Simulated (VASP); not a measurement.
# PaH2 (Fm-3m) in VASP: single point with PBE

Aim: the single point of PaH2 with PBE.

All numbers are computed with VASP 6.6.1; they aren't measurements. Logs are shortened: lines on timing, memory, paths and dates and some standing lists are left out, and cuts for length are marked.

## Step 1: The cell of the first run

The structure is cubic, space group Fm-3m (No. 225). The conventional cell has a = 5.404 Å, b = 5.404 Å, c = 5.404 Å, α = 90.00°, β = 90.00°, γ = 90.00°. Pa (site symmetry m-3m) has 8 H at 2.34 Å within 3.1 Å. H (site symmetry -43m) has 4 Pa at 2.34 Å and 6 H at 2.70 Å within 3.1 Å.

## Step 2: Single point, PBE, collinear spin

File INCAR:

```
SYSTEM = PaH2
PREC     = Accurate       ! precision mode
ENCUT    = 520            ! plane-wave cutoff, eV
EDIFF    = 1E-7           ! SCF threshold, eV
ISMEAR   = 0              ! smearing method
SIGMA    = 0.05           ! smearing width, eV
LREAL    = .FALSE.        ! projectors in reciprocal space
LASPH    = .TRUE.         ! aspherical terms in the spheres
NELM     = 150            ! most SCF steps
ALGO     = Normal         ! electronic algorithm
ISIF     = 2              ! what is computed and relaxed
LWAVE    = .FALSE.        ! write WAVECAR
LCHARG   = .TRUE.         ! write CHGCAR
ISPIN    = 2              ! spin polarisation
MAGMOM   = 2 0 0          ! initial moments
LORBIT   = 11             ! projections on sites
LMAXMIX  = 6              ! l up to which the mixer works
GGA      = PE             ! functional
LELF     = .TRUE.         ! ELF
LVHAR    = .TRUE.       
NBANDS   = 18             ! bands
```

File KPOINTS:

```
regular mesh
0
G
  12 12 12
  0 0 0
```

File POSCAR:

```
PaH2
1.0
    0.0000000000      2.7018049203      2.7018049203
    2.7018049203      0.0000000000      2.7018049203
    2.7018049203      2.7018049203      0.0000000000
Pa H
1 2
Direct
    0.0000000000      0.0000000000      0.0000000000
    0.2500000000      0.2500000000      0.2500000000
    0.7500000000      0.7500000000      0.7500000000
```

Potentials or basis: VASP PAW PBE potentials, release 64 (Pa, H).

On the command line:

```
> cat potpaw_PBE.64/Pa/POTCAR potpaw_PBE.64/H/POTCAR > POTCAR
> mpirun -np 1 vasp_std > vasp.out
```

OUTCAR:

```text
SYSTEM = PaH2
   PREC = Accurate
   ENCUT = 520
   EDIFF = 1E-7
   ISMEAR = 0
   LREAL = .FALSE.
   LASPH = .TRUE.
   NELM = 150
   ISIF = 2
   ISPIN = 2
   LORBIT = 11
   GGA = PE

 ion  position               nearest neighbor table
   1  0.000  0.000  0.000-
   2  0.250  0.250  0.250-
   3  0.750  0.750  0.750-

  LATTYP: Found a face centered cubic cell.
 ALAT       =     5.4036098406

  Lattice vectors:

 A1 = (   0.0000000000,   2.7018049203,   2.7018049203)
 A2 = (   2.7018049203,   0.0000000000,   2.7018049203)
 A3 = (   2.7018049203,   2.7018049203,   0.0000000000)

Analysis of symmetry for initial positions (statically):
=====================================================================
 Subroutine PRICEL returns:
 Original cell was already a primitive cell.

 Routine SETGRP: Setting up the symmetry group for a
 face centered cubic supercell.

 Subroutine GETGRP returns: Found 48 space group operations
 (whereof 48 operations were pure point group operations)
 out of a pool of 48 trial point group operations.

The static configuration has the point symmetry O_h .

Analysis of symmetry for dynamics (positions and initial velocities):
=====================================================================
 Subroutine PRICEL returns:
 Original cell was already a primitive cell.

 Routine SETGRP: Setting up the symmetry group for a
 face centered cubic supercell.

 Subroutine GETGRP returns: Found 48 space group operations
 (whereof 48 operations were pure point group operations)
 out of a pool of 48 trial point group operations.

The dynamic configuration has the point symmetry O_h .

Analysis of structural, dynamic, and magnetic symmetry:
=====================================================================
 Subroutine PRICEL returns:
 Original cell was already a primitive cell.

 Routine SETGRP: Setting up the symmetry group for a
 face centered cubic supercell.

 Subroutine GETGRP returns: Found 48 space group operations
 (whereof 48 operations were pure point group operations)
 out of a pool of 48 trial point group operations.

The overall configuration has the point symmetry O_h .

 Subroutine INISYM returns: Found 48 space group operations
 (whereof 48 operations are pure point group operations),
 and found     1 'primitive' translations

----------------------------------------------------------------------------------------

                                     Primitive cell

  volume of cell :      39.4450

  direct lattice vectors                    reciprocal lattice vectors
     0.000000000  2.701804920  2.701804920    -0.185061474  0.185061474  0.185061474
     2.701804920  0.000000000  2.701804920     0.185061474 -0.185061474  0.185061474
     2.701804920  2.701804920  0.000000000     0.185061474  0.185061474 -0.185061474

  length of vectors
     3.820929161  3.820929161  3.820929161     0.320535875  0.320535875  0.320535875

  position of ions in fractional coordinates (direct lattice)
     0.000000000  0.000000000  0.000000000
     0.250000000  0.250000000  0.250000000
     0.750000000  0.750000000  0.750000000

  ion indices of the primitive-cell ions
   primitive index   ion index
                 1           1
                 2           2
                 3           3

----------------------------------------------------------------------------------------

 KPOINTS: regular mesh

Automatic generation of k-mesh.
 Grid dimensions read from file:
 generate k-points for:   12   12   12

 Generating k-lattice:

  Cartesian coordinates                     Fractional coordinates (reciprocal lattice)
    -0.015421789  0.015421789  0.015421789     0.083333333  0.000000000  0.000000000
     0.015421789 -0.015421789  0.015421789     0.000000000  0.083333333  0.000000000
     0.015421789  0.015421789 -0.015421789     0.000000000  0.000000000  0.083333333

  Length of vectors
     0.026711323  0.026711323  0.026711323

  Shift w.r.t. Gamma in fractional coordinates (k-lattice)
     0.000000000  0.000000000  0.000000000

 Subroutine IBZKPT returns following result:
 ===========================================

 Found     72 irreducible k-points:

 Following reciprocal coordinates:
            Coordinates               Weight
  0.000000  0.000000  0.000000      1.000000
  0.083333  0.000000  0.000000      8.000000
  0.166667  0.000000  0.000000      8.000000
  0.250000  0.000000  0.000000      8.000000
  0.333333  0.000000  0.000000      8.000000
  0.416667  0.000000  0.000000      8.000000
[... 16 lines left out ...]
  0.500000  0.166667  0.000000     24.000000
 -0.416667  0.166667  0.000000     24.000000
 [... further k-points ...]
   k-points           NKPTS =     72   k-points in BZ     NKDIM =     72   number of bands    NBANDS=     18
   number of dos      NEDOS =    301   number of ions     NIONS =      3
   total plane-waves  NPLWV =  21952
   dimension x,y,z NGX =    28 NGY =   28 NGZ =   28
   dimension x,y,z NGXF=    56 NGYF=   56 NGZF=   56
   ions per type =               1   2
   NGX,Y,Z   is equivalent  to a cutoff of  12.18, 12.18, 12.18 a.u.
   NGXF,Y,Z  is equivalent  to a cutoff of  24.37, 24.37, 24.37 a.u.
 SYSTEM =  PaH2
   PREC   = accura    normal or accurate (medium, high low for compatibility)
   ISTART =      0    job   : 0-new  1-cont  2-samecut
   ICHARG =      2    charge: 1-file 2-atom 10-const
   ISPIN  =      2    spin polarized calculation?
   LNONCOLLINEAR =      F non collinear calculations
   LSORBIT =      F    spin-orbit coupling
   LASPH  =      T    aspherical Exc in radial PAW
   ENCUT  =  520.0 eV  38.22 Ry    6.18 a.u.   7.10  7.10  7.10*2*pi/ulx,y,z
   NELM   =    150;   NELMIN=  2; NELMDL= -5     # of ELM steps
   EDIFF  = 0.1E-06   stopping-criterion for ELM
   LREAL  =      F    real-space projection
   EDIFFG = 0.1E-05   stopping-criterion for IOM
   NSW    =      0    number of steps for IOM
   IBRION =     -1    ionic relax: 0-MD 1-quasi-New 2-CG
   NFREE  =      0    steps in history (QN), initial steepest desc. (CG)
   ISIF   =      2    stress and relaxation
   ISYM   =      2    0-nonsym 1-usesym 2-fastsym
   POTIM  = 0.5000    time-step for ionic-motion
   TEBEG  =    0.0;   TEEND  =   0.0 temperature during run
   PSTRESS=    0.0 pullay stress
   NELECT =      15.0000    total number of electrons
   NUPDOWN=      -1.0000    fix difference up-down
   EMIN   =  10.00;   EMAX   =-10.00  energy-range for DOS
   EFERMI =   0.00;   METHOD = LEGACY
   ISMEAR =     0;   SIGMA  =   0.05  broadening in eV -4-tet -1-fermi 0-gaus
   EFERMI_NEDOS =   21; number of points for ismear=-14 and -15
   IALGO  =     38    algorithm
   IMIX   =      4    mixing-type and parameters
     AMIX     =   0.40;   BMIX     =  1.00
     AMIX_MAG =   1.60;   BMIX_MAG =  1.00
  volume/ion in A,a.u.               =      13.15        88.73
  Fermi-wavevector in a.u.,A,eV,Ry     =   1.186063  2.241335 19.139949  1.406747
  Thomas-Fermi vector in A             =   2.322244
   LORBIT       =     11    0 simple, 1 ext, 2 COOP (PROOUT), +10 PAW based schemes
   GGA     = PE    functional components
   LHFCALC =     F    Hartree Fock is set to
   AEXX    =    0.0000 exact exchange contribution
   IVDW    =     0    specifies the selected vdW correction
   LEPSILON=     F    determine dielectric tensor
   LRPA    =     F    only Hartree local field effects (RPA)
 spin polarized calculation
 Gauss-broadening in eV      SIGMA  =   0.05
  energy-cutoff  :      520.00
  volume of cell :       39.45
 maximum number of plane-waves:      1074
   NGX = 15   NGY = 15   NGZ = 15

 number of electron      15.0000001 magnetization       1.1213226

 Free energy of the ion-electron system (eV)
  ---------------------------------------------------
  ext. energy  EPLUGINS =         0.00000000
  ---------------------------------------------------
  free energy    TOTEN  =       -16.76320239 eV

  energy without entropy =      -16.75214487  energy(sigma->0) =      -16.75767363

 E-fermi :   8.4435     XC(G=0): -10.6277

 val. band max:        8.4429946143   @ k =   0.3333   0.1667   0.0000
 cond. band min:       8.4446285966   @ k =  -0.3333   0.3333   0.0000
 fundamental gap:      0.0016339823
 Fermi energy:         8.4435444616

 spin component 1

 k-point     1 :       0.0000    0.0000    0.0000
  band No.  band energies     occupation
      1     -34.2209      1.00000
      2     -10.0781      1.00000
      3     -10.0781      1.00000
      4     -10.0781      1.00000
      5       0.0602      1.00000
      6       4.3717      1.00000
[... 10 lines left out ...]
     17      11.5856      0.00000
     18      12.0660      0.00000

 k-point     2 :       0.0833    0.0000    0.0000
  band No.  band energies     occupation
      1     -34.2158      1.00000
      2     -10.1836      1.00000
      3     -10.0893      1.00000
      4     -10.0892      1.00000
      5       0.2689      1.00000
      6       4.1925      1.00000
[... 10 lines left out ...]
     17      11.5533      0.00000
     18      12.2913      0.00000

 k-point     3 :       0.1667    0.0000    0.0000
  band No.  band energies     occupation
      1     -34.2016      1.00000
      2     -10.4564      1.00000
      3     -10.1195      1.00000
      4     -10.1195      1.00000
      5       0.8021      1.00000
      6       3.8520      1.00000
[... 412 lines left out ...]
 k-point    23 :       0.5000    0.1667    0.0000
  band No.  band energies     occupation
      1     -34.1364      1.00000
      2     -11.2810      1.00000
      3     -10.4662      1.00000
      4     -10.3100      1.00000
      5       2.1647      1.00000
      6       4.3489      1.00000
[... 10 lines left out ...]
     17      13.6405      0.00000
     18      14.7701      0.00000

 k-point    24 :      -0.4167    0.1667    0.0000
  band No.  band energies     occupation
      1     -34.1351      1.00000
      2     -11.2881      1.00000
      3     -10.5111      1.00000
      4     -10.2851      1.00000
      5       2.1736      1.00000
      6       4.4036      1.00000
[... 10 lines left out ...]
     17      13.8580      0.00000
     18      14.7394      0.00000

 [... further k-points ...]

 spin component 2

 k-point     1 :       0.0000    0.0000    0.0000
  band No.  band energies     occupation
      1     -33.6888      1.00000
      2      -9.6542      1.00000
      3      -9.6542      1.00000
      4      -9.6542      1.00000
      5       0.2898      1.00000
      6       4.4575      1.00000
[... 10 lines left out ...]
     17      11.9643      0.00000
     18      12.2916      0.00000

 k-point     2 :       0.0833    0.0000    0.0000
  band No.  band energies     occupation
      1     -33.6835      1.00000
      2      -9.7612      1.00000
      3      -9.6652      1.00000
      4      -9.6652      1.00000
      5       0.4984      1.00000
      6       4.2911      1.00000
[... 10 lines left out ...]
     17      11.9323      0.00000
     18      12.5229      0.00000

 k-point     3 :       0.1667    0.0000    0.0000
  band No.  band energies     occupation
      1     -33.6691      1.00000
      2     -10.0375      1.00000
      3      -9.6950      1.00000
      4      -9.6950      1.00000
      5       1.0301      1.00000
      6       3.9705      1.00000
[... 412 lines left out ...]
 k-point    23 :       0.5000    0.1667    0.0000
  band No.  band energies     occupation
      1     -33.6030      1.00000
      2     -10.8696      1.00000
      3     -10.0436      1.00000
      4      -9.8841      1.00000
      5       2.3556      1.00000
      6       4.4939      1.00000
[... 10 lines left out ...]
     17      13.9983      0.00000
     18      15.1946      0.00000

 k-point    24 :      -0.4167    0.1667    0.0000
  band No.  band energies     occupation
      1     -33.6017      1.00000
      2     -10.8765      1.00000
      3     -10.0890      1.00000
      4      -9.8590      1.00000
      5       2.3653      1.00000
      6       4.5445      1.00000
[... 10 lines left out ...]
     17      14.2800      0.00000
     18      15.0867      0.00000

 [... further k-points ...]
[... 5 lines left out ...]
  --------------------------------------------------------------------------------------
  -------------------------------------------------------------------------------------
  Total       -1.4342066     -1.4342066     -1.4342066      0.0000000     -0.0000000      0.0000000
  in kB      -58.2546149    -58.2546149    -58.2546149      0.0000000     -0.0000000      0.0000000
  external PRESSURE =     -58.2546149 kB  Pullay stress =       0.0000000 kB

 VOLUME and BASIS-vectors are now :
 -----------------------------------------------------------------------------
  energy-cutoff  :      520.00
  volume of cell :       39.45
      direct lattice vectors                 reciprocal lattice vectors
     0.000000000  2.701804920  2.701804920    -0.185061474  0.185061474  0.185061474
     2.701804920  0.000000000  2.701804920     0.185061474 -0.185061474  0.185061474
     2.701804920  2.701804920  0.000000000     0.185061474  0.185061474 -0.185061474

 POSITION                                       TOTAL-FORCE (eV/Angst)
 -----------------------------------------------------------------------------------
      0.00000      0.00000      0.00000        -0.000000      0.000000     -0.000000
      1.35090      1.35090      1.35090         0.000000      0.000000      0.000000
      4.05271      4.05271      4.05271        -0.000000     -0.000000     -0.000000
 -----------------------------------------------------------------------------------
    total drift:                                0.000000     -0.000000      0.000000

  FREE ENERGIE OF THE ION-ELECTRON SYSTEM (eV)
  ---------------------------------------------------
  free  energy   TOTEN  =       -16.7632023924 eV

  energy  without entropy=      -16.7521448684  energy(sigma->0) =      -16.75767363

 total charge

# of ion       s       p       d       f       tot
--------------------------------------------------
    1        2.140   5.894   1.062   1.366  10.462
    2        0.552   0.011   0.000   0.000   0.564
    3        0.552   0.011   0.000   0.000   0.564
--------------------------------------------------
tot          3.245   5.916   1.062   1.366  11.589

 magnetization (x)

# of ion       s       p       d       f       tot
--------------------------------------------------
    1        0.020   0.021   0.110   0.811   0.962
    2       -0.008   0.003   0.000   0.000  -0.005
    3       -0.008   0.003   0.000   0.000  -0.005
--------------------------------------------------
tot          0.004   0.027   0.110   0.811   0.952
```

Run time: 96 s. Hardware: 1 thread of Intel Xeon Platinum 8259CL at 2.50GHz (Skylake/Cascade Lake), shared host; peak memory 0.24 GiB.

Results:

- Free energy: -16.7632 eV
- Pressure: -5.8 GPa
- Net moment: 1.12 μB per cell
- Site moments: Pa +0.96; H -0.01 μB
- Valence electrons inside the program's atomic spheres: Pa 10.46; H 0.56

Levels at points of the mesh, in eV from the Fermi level:
Spin up:
```
           k point  band 4  band 5  band 6  band 7  band 8  band 9  band 10  band 11  band 12  band 13
(0.00, 0.00, 0.00)  -18.52   -8.38   -4.07    0.01    0.01    0.01     0.20     0.20     0.20     0.92
(0.50, 0.00, 0.00)  -18.68   -6.92   -3.49   -0.07    0.01    0.01     0.12     0.12     0.93     0.93
(0.50, 0.50, 0.00)  -18.95   -6.33   -3.26   -3.02    0.11    0.11     0.12     0.80     0.82     0.82
```
Spin down:
```tsv
k point	band 5	band 6	band 7	band 8	band 9	band 10
(0.00, 0.00, 0.00)	-8.15	-3.99	0.45	0.45	0.45	0.55
(0.50, 0.00, 0.00)	-6.72	-3.37	0.24	0.49	0.49	0.70
(0.50, 0.50, 0.00)	-6.16	-3.13	-2.75	0.82	0.82	0.88
```

Caveat: the cell stands under tension; spin-orbit coupling is left out, which moves the levels of the heavy elements.
